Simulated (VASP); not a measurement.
# Ga16As16H (a cell with a defect) in VASP: single point with PBE

Aim: the single point of Ga16As16H (a cell with a defect) with PBE.

All numbers are computed with VASP 6.6.1; they aren't measurements. Logs are shortened: lines on timing, memory, paths and dates and some standing lists are left out, and cuts for length are marked.

## Step 1: The cell of the first run

The cell holds a defect, 33 atoms: a = 9.812 Å, b = 9.812 Å, c = 9.812 Å, α = 109.47°, β = 109.47°, γ = 109.47°.

## Step 2: Single point, PBE

Contents of INCAR:

```
  PREC = Accurate
  ENCUT = 400
  EDIFF = 1E-6
  ISMEAR = -1
  SIGMA = 0.01
  LREAL = Auto
  LASPH = True
  NELM = 120
  ALGO = Normal
  ISIF = 2
  LWAVE = False
  LCHARG = True
  GGA = PE
  LELF = True
  LVHAR = True
  NELECT = 290.0
  NBANDS = 166
  GGA_COMPAT = False
```

Contents of KPOINTS:

```
Automatic mesh
0
Gamma
  2 2 2
  0.5 0.5 0.5
```

Contents of POSCAR:

```
Ga16As16H
1.0
   -5.6649742041      5.6649742041     -5.6649742041
    5.6649742041      5.6649742041      5.6649742041
    5.6649742041     -5.6649742041     -5.6649742041
Ga As H
16 16 1
Direct
    0.0038062346      0.0002902719     -0.0040121085
    0.0010820852      0.2510023862      0.7507644645
   -0.0037736397      0.4965256884      0.4922016063
   -0.0010679316      0.7499241258      0.2496671128
    0.2497942383      0.0035867096      0.7457595761
    0.2464598668      0.2460640684      0.4921053861
    0.2612548453      0.5112049233      0.2576867682
    0.2517536027      0.7499650271     -0.0037132233
    0.5000027223     -0.0113266562      0.4963393135
    0.5000132558      0.2488940145      0.2496083081
    0.5000203666      0.5020569227     -0.0037474972
    0.5000441004      0.7499447504      0.8204419649
    0.7483416621     -0.0017110981      0.2446221471
    0.7502152773      0.2537969361     -0.0040293040
    0.7535945002      0.4996210140      0.7456735665
    0.7387547825      0.7499545290      0.4964332901
   -0.0019899078     -0.0016708689      0.7437266368
   -0.0001723154      0.2498043277      0.4995653388
    0.0019914473      0.5003207915      0.2457144400
    0.0002462526      0.7499872336     -0.0002549526
    0.2516220233     -0.0004813058      0.4953211790
    0.2504119744      0.2519574605      0.2457219507
    0.2502377651      0.5002565506     -0.0001011993
    0.2376530698      0.7500380574      0.7423538205
    0.5000247875     -0.0003165375      0.2495428489
    0.5000070473      0.2504547954     -0.0002483770
    0.5000274385      0.4875005054      0.7421647970
    0.5000075985      0.7499655819      0.5233727641
    0.7624160070      0.0124279572      0.0047642016
    0.7483865364      0.2478918361      0.7437063742
    0.7496087125      0.5015615106      0.4953226131
    0.7497955671      0.7500470978      0.2496750565
    0.4999756901      0.7496734499     -0.0084243913
```

Potentials or basis: VASP PAW PBE potentials, release 64 (Ga_d, As, H).

Run with:

```
$ cat potpaw_PBE.64/Ga_d/POTCAR potpaw_PBE.64/As/POTCAR potpaw_PBE.64/H/POTCAR > POTCAR
$ mpirun -np 1 vasp_std > vasp.out
```

OUTCAR:

```text
PREC = Accurate
   ENCUT = 400
   EDIFF = 1E-6
   ISMEAR = -1
   LREAL = Auto
   LASPH = True
   NELM = 120
   ISIF = 2
   GGA = PE
   NELECT = 290.0

 ion  position               nearest neighbor table
   1  0.004  0.000  0.996-  29 2.44  22 2.45  17 2.45  20 2.46
   2  0.001  0.251  0.751-  23 2.44  17 2.45  30 2.45  18 2.46
   3  0.996  0.497  0.492-  24 2.44  31 2.45  19 2.45  18 2.46
   4  0.999  0.750  0.250-  32 2.44  19 2.45  21 2.45  20 2.46
   5  0.250  0.004  0.746-  24 2.44  17 2.45  21 2.45  26 2.46
   6  0.246  0.246  0.492-  27 2.44  21 2.45  22 2.45  18 2.46
   7  0.261  0.511  0.258-  28 2.44  23 2.46  22 2.47  19 2.47
   8  0.252  0.750  0.996-  24 2.45  23 2.46  25 2.46  20 2.48
   9  0.500  0.989  0.496-  28 2.44  25 2.46  30 2.47  21 2.47
  10  0.500  0.249  0.250-  25 2.45  31 2.45  22 2.45  26 2.46
  11  0.500  0.502  0.996-  27 2.45  32 2.46  23 2.46  26 2.48
  12  0.500  0.750  0.820-  33 1.68  29 2.43  27 2.43  24 2.43  28 2.91
  13  0.748  0.998  0.245-  29 2.45  32 2.46  25 2.46  18 2.48
  14  0.750  0.254  0.996-  29 2.44  19 2.45  30 2.45  26 2.46
  15  0.754  0.500  0.746-  27 2.44  30 2.45  31 2.45  20 2.46
  16  0.739  0.750  0.496-  28 2.44  32 2.46  31 2.47  17 2.47
  17  0.998  0.998  0.744-   2 2.45   5 2.45   1 2.45  16 2.47
  18  1.000  0.250  0.500-   2 2.46   6 2.46   3 2.46  13 2.48
[... 12 lines left out ...]
  31  0.750  0.502  0.495-   3 2.45  10 2.45  15 2.45  16 2.47
  32  0.750  0.750  0.250-   4 2.44  11 2.46  13 2.46  16 2.46
  33  0.500  0.750  0.992-  12 1.68

  LATTYP: Found a body centered cubic cell.
 ALAT       =    11.3299484082

  Lattice vectors:

 A1 = (  -5.6649742041,   5.6649742041,  -5.6649742041)
 A2 = (   5.6649742041,   5.6649742041,   5.6649742041)
 A3 = (   5.6649742041,  -5.6649742041,  -5.6649742041)

Analysis of symmetry for initial positions (statically):
=====================================================================
 Subroutine PRICEL returns:
 Original cell was already a primitive cell.

 Routine SETGRP: Setting up the symmetry group for a
 body centered cubic supercell.

 Subroutine GETGRP returns: Found  1 space group operations
 (whereof  1 operations were pure point group operations)
 out of a pool of 48 trial point group operations.

The static configuration has the point symmetry C_1 .

Analysis of symmetry for dynamics (positions and initial velocities):
=====================================================================
 Subroutine PRICEL returns:
 Original cell was already a primitive cell.

 Routine SETGRP: Setting up the symmetry group for a
 body centered cubic supercell.

 Subroutine GETGRP returns: Found  1 space group operations
 (whereof  1 operations were pure point group operations)
 out of a pool of 48 trial point group operations.

The dynamic configuration has the point symmetry C_1 .

 Subroutine INISYM returns: Found  1 space group operations
 (whereof  1 operations are pure point group operations),
 and found     1 'primitive' translations

----------------------------------------------------------------------------------------

                                     Primitive cell

  volume of cell :     727.1999

  direct lattice vectors                    reciprocal lattice vectors
    -5.664974204  5.664974204 -5.664974204     0.000000000  0.088261655 -0.088261655
     5.664974204  5.664974204  5.664974204     0.088261655  0.088261655  0.000000000
     5.664974204 -5.664974204 -5.664974204     0.088261655  0.000000000 -0.088261655

  length of vectors
     9.812023145  9.812023145  9.812023145     0.124820830  0.124820830  0.124820830

  position of ions in fractional coordinates (direct lattice)
     0.003806235  0.000290272  0.995987892
     0.001082085  0.251002386  0.750764465
     0.996226360  0.496525688  0.492201606
     0.998932068  0.749924126  0.249667113
     0.249794238  0.003586710  0.745759576
     0.246459867  0.246064068  0.492105386
[... 25 lines left out ...]
     0.749795567  0.750047098  0.249675057
     0.499975690  0.749673450  0.991575609

  ion indices of the primitive-cell ions
   primitive index   ion index
                 1           1
                 2           2
                 3           3
                 4           4
                 5           5
                 6           6
[... 25 lines left out ...]
                32          32
                33          33

----------------------------------------------------------------------------------------

 KPOINTS: Automatic mesh

Automatic generation of k-mesh.
 Grid dimensions read from file:
 generate k-points for:    2    2    2

 Generating k-lattice:

  Cartesian coordinates                     Fractional coordinates (reciprocal lattice)
     0.000000000  0.044130828 -0.044130828     0.500000000  0.000000000  0.000000000
     0.044130828  0.044130828  0.000000000     0.000000000  0.500000000  0.000000000
     0.044130828  0.000000000 -0.044130828     0.000000000  0.000000000  0.500000000

  Length of vectors
     0.062410415  0.062410415  0.062410415

  Shift w.r.t. Gamma in fractional coordinates (k-lattice)
     0.500000000  0.500000000  0.500000000

 Subroutine IBZKPT returns following result:
 ===========================================

 Found      4 irreducible k-points:

 Following reciprocal coordinates:
            Coordinates               Weight
  0.250000  0.250000  0.250000      2.000000
 -0.250000  0.250000  0.250000      2.000000
  0.250000 -0.250000  0.250000      2.000000
  0.250000  0.250000 -0.250000      2.000000
   k-points           NKPTS =      4   k-points in BZ     NKDIM =      4   number of bands    NBANDS=    166
   number of dos      NEDOS =    301   number of ions     NIONS =     33
   total plane-waves  NPLWV = 262144
   dimension x,y,z NGX =    64 NGY =   64 NGZ =   64
   dimension x,y,z NGXF=   128 NGYF=  128 NGZF=  128
   ions per type =              16  16   1
   NGX,Y,Z   is equivalent  to a cutoff of  10.84, 10.84, 10.84 a.u.
   NGXF,Y,Z  is equivalent  to a cutoff of  21.69, 21.69, 21.69 a.u.
 SYSTEM =  unknown system
   PREC   = accura    normal or accurate (medium, high low for compatibility)
   ISTART =      0    job   : 0-new  1-cont  2-samecut
   ICHARG =      2    charge: 1-file 2-atom 10-const
   ISPIN  =      1    spin polarized calculation?
   LNONCOLLINEAR =      F non collinear calculations
   LSORBIT =      F    spin-orbit coupling
   LASPH  =      T    aspherical Exc in radial PAW
   ENCUT  =  400.0 eV  29.40 Ry    5.42 a.u.  16.00 16.00 16.00*2*pi/ulx,y,z
   NELM   =    120;   NELMIN=  2; NELMDL= -5     # of ELM steps
   EDIFF  = 0.1E-05   stopping-criterion for ELM
   LREAL  =      T    real-space projection
   EDIFFG = 0.1E-04   stopping-criterion for IOM
   NSW    =      0    number of steps for IOM
   IBRION =     -1    ionic relax: 0-MD 1-quasi-New 2-CG
   NFREE  =      0    steps in history (QN), initial steepest desc. (CG)
   ISIF   =      2    stress and relaxation
   ISYM   =      2    0-nonsym 1-usesym 2-fastsym
   POTIM  = 0.5000    time-step for ionic-motion
   TEBEG  =    0.0;   TEEND  =   0.0 temperature during run
   PSTRESS=    0.0 pullay stress
   NELECT =     290.0000    total number of electrons
   NUPDOWN=      -1.0000    fix difference up-down
   EMIN   =  10.00;   EMAX   =-10.00  energy-range for DOS
   EFERMI =   0.00;   METHOD = LEGACY
   ISMEAR =    -1;   SIGMA  =   0.01  broadening in eV -4-tet -1-fermi 0-gaus
   EFERMI_NEDOS =   21; number of points for ismear=-14 and -15
   IALGO  =     38    algorithm
   IMIX   =      4    mixing-type and parameters
     AMIX     =   0.40;   BMIX     =  1.00
     AMIX_MAG =   1.60;   BMIX_MAG =  1.00
  volume/ion in A,a.u.               =      22.04       148.71
  Fermi-wavevector in a.u.,A,eV,Ry     =   1.205007  2.277133 19.756228  1.452042
  Thomas-Fermi vector in A             =   2.340716
   LORBIT       =      0    0 simple, 1 ext, 2 COOP (PROOUT), +10 PAW based schemes
   GGA     = PE    functional components
   LHFCALC =     F    Hartree Fock is set to
   AEXX    =    0.0000 exact exchange contribution
   IVDW    =     0    specifies the selected vdW correction
   LEPSILON=     F    determine dielectric tensor
   LRPA    =     F    only Hartree local field effects (RPA)
 non-spin polarized calculation
  energy-cutoff  :      400.00
  volume of cell :      727.20
 maximum number of plane-waves:     13258
   NGX = 31   NGY = 31   NGZ = 31

 number of electron     290.0000044 magnetization

 Free energy of the ion-electron system (eV)
  ---------------------------------------------------
  ext. energy  EPLUGINS =         0.00000000
  ---------------------------------------------------
  free energy    TOTEN  =      -129.63315795 eV

  energy without entropy =     -129.63315795  energy(sigma->0) =     -129.63315795

 E-fermi :   3.8300     XC(G=0):  -9.6221

 val. band max:        3.5637519436   @ k =   0.2500   0.2500  -0.2500
 cond. band min:       5.2726824597   @ k =   0.2500   0.2500   0.2500
 fundamental gap:      1.7089305161
 Fermi energy:         3.8299637420

 k-point     1 :       0.2500    0.2500    0.2500
  band No.  band energies     occupation
      1     -11.0422      2.00000
      2     -11.0421      2.00000
      3     -11.0403      2.00000
      4     -11.0376      2.00000
      5     -11.0369      2.00000
      6     -11.0369      2.00000
[... 149 lines left out ...]
    156       6.0502      0.00000
    157       6.0504      0.00000

 k-point     2 :      -0.2500    0.2500    0.2500
  band No.  band energies     occupation
      1     -11.0472      2.00000
      2     -11.0455      2.00000
      3     -11.0412      2.00000
      4     -11.0361      2.00000
      5     -11.0352      2.00000
      6     -11.0327      2.00000
[... 149 lines left out ...]
    156       6.6809      0.00000
    157       6.8409      0.00000

 k-point     3 :       0.2500   -0.2500    0.2500
  band No.  band energies     occupation
      1     -11.0472      2.00000
      2     -11.0455      2.00000
      3     -11.0413      2.00000
      4     -11.0360      2.00000
      5     -11.0353      2.00000
      6     -11.0326      2.00000
[... 149 lines left out ...]
    156       6.6804      0.00000
    157       6.8409      0.00000

 k-point     4 :       0.2500    0.2500   -0.2500
  band No.  band energies     occupation
      1     -11.0472      2.00000
      2     -11.0455      2.00000
      3     -11.0413      2.00000
      4     -11.0360      2.00000
      5     -11.0353      2.00000
      6     -11.0326      2.00000
[... 149 lines left out ...]
    156       6.6802      0.00000
    157       6.8409      0.00000
 [bands above 157 left out]

------------------------ aborting loop because EDIFF is reached ----------------------------------------

  FORCE on cell =-STRESS in cart. coord.  units (eV):
  Direction    XX          YY          ZZ          XY          YZ          ZX
  --------------------------------------------------------------------------------------
  -------------------------------------------------------------------------------------
  Total       22.9458870     22.9231004     22.9275550      0.3928406     -0.3920554      0.3938220
  in kB       50.5547110     50.5045071     50.5143216      0.8655122     -0.8637821      0.8676743
  external PRESSURE =      50.5245132 kB  Pullay stress =       0.0000000 kB

 VOLUME and BASIS-vectors are now :
 -----------------------------------------------------------------------------
  energy-cutoff  :      400.00
  volume of cell :      727.20
      direct lattice vectors                 reciprocal lattice vectors
    -5.664974204  5.664974204 -5.664974204     0.000000000  0.088261655 -0.088261655
     5.664974204  5.664974204  5.664974204     0.088261655  0.088261655  0.000000000
     5.664974204 -5.664974204 -5.664974204     0.088261655  0.000000000 -0.088261655

 POSITION                                       TOTAL-FORCE (eV/Angst)
 -----------------------------------------------------------------------------------
      5.62233     -5.61904     -5.66216         0.003591     -0.009638      0.008746
      5.66885     -2.82501     -2.83727         0.017193      0.012272     -0.016434
     -0.04248      5.66809     -5.61910         0.003467      0.008018     -0.009527
      0.00373      8.49287     -2.82498         0.017374     -0.016320      0.012195
      2.82995     -2.78931     -5.61947        -0.008853     -0.004072     -0.008389
      2.78552      0.00237     -2.79001         0.009899      0.008420     -0.003863
[... 25 lines left out ...]
      1.41583      7.08217     -1.41298         0.004765     -0.001387     -0.035087
      7.03178      1.46198     -4.20272        -0.013727      0.016613      0.016265
 -----------------------------------------------------------------------------------
    total drift:                               -0.067627      0.066169      0.055862

  FREE ENERGIE OF THE ION-ELECTRON SYSTEM (eV)
  ---------------------------------------------------
  free  energy   TOTEN  =      -129.6331579498 eV

  energy  without entropy=     -129.6331579498  energy(sigma->0) =     -129.63315795
```

Run time: 17 min. Hardware: 1 thread of Intel Xeon 8259CL, shared host; peak memory 0.69 GiB.

What came out:

```yaml
Free_energy: -129.6332 eV
Largest_force: 0.131 eV/Å
```

Forces on the atoms (eV/Å):
```
Ga   0.004 -0.010  0.009
Ga   0.017  0.012 -0.016
Ga   0.003  0.008 -0.010
Ga   0.017 -0.016  0.012
Ga  -0.009 -0.004 -0.008
Ga   0.010  0.008 -0.004
Ga  -0.012  0.016  0.012
Ga   0.032 -0.032  0.022
Ga  -0.016  0.013  0.013
Ga  -0.012 -0.017 -0.017
Ga  -0.022 -0.034 -0.033
Ga  -0.015  0.016  0.017
Ga   0.032  0.021 -0.031
Ga  -0.009 -0.009 -0.004
Ga   0.010 -0.004  0.009
Ga  -0.012  0.012  0.017
As  -0.005 -0.023  0.004
As  -0.009  0.007  0.009
As  -0.004  0.005 -0.023
As  -0.010  0.010  0.004
As  -0.003  0.003 -0.022
As   0.022  0.004  0.003
As   0.004 -0.036 -0.003
As  -0.022  0.021  0.081
As   0.033 -0.003 -0.006
As  -0.002  0.008  0.007
As  -0.084  0.022  0.021
As   0.076 -0.075 -0.075
As  -0.023  0.080  0.022
As  -0.003 -0.021  0.003
As   0.022  0.003  0.003
As   0.005 -0.001 -0.035
H   -0.014  0.017  0.016
```

Caveat: the cell carries a net charge on a neutralising background, which shifts energy and pressure; the cell is charged against a uniform background, so pressure and absolute levels hang on convention.
